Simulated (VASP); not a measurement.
**SnAs: vibrations by perturbation theory with PBEsol**

The system is SnAs.

```
CELL_PARAMETERS angstrom
0.00000 2.84050 2.84050
2.84050 0.00000 2.84050
2.84050 2.84050 0.00000
ATOMIC_POSITIONS crystal
Sn 0.00000 0.00000 0.00000
As 0.50000 0.50000 0.50000
```

```json
{"Program": "VASP 6.6.1", "Task": "vibrations by perturbation theory", "Functional": "PBEsol", "Potentials or basis": "VASP PAW PBE potentials, release 64 (Sn_d, As)", "Cutoff": "500 eV", "k mesh": "7 × 7 × 7", "Occupations": "fermi-dirac, width 0.1 eV", "Spin": "no spin polarisation", "Dipole correction": "no", "Further INCAR settings": "ALGO = Normal; EDIFF = 1e-08; NBANDS = 16; IBRION = 8; NSW = 1"}
```

```json
{
  "Highest phonon frequency at Γ": "104 cm⁻¹"
}
```

Phonon frequencies in cm⁻¹ (negative: imaginary):
```csv
q point,frequencies
"(0.000, 0.000, 0.000)",0 0 0 104 104 104
```

Run time: 2.5 min on 1 thread of Intel Xeon 8481C (shared host), peak memory 0.23 GiB.

Caveat: the cell stands under pressure or tension, which shifts response properties.
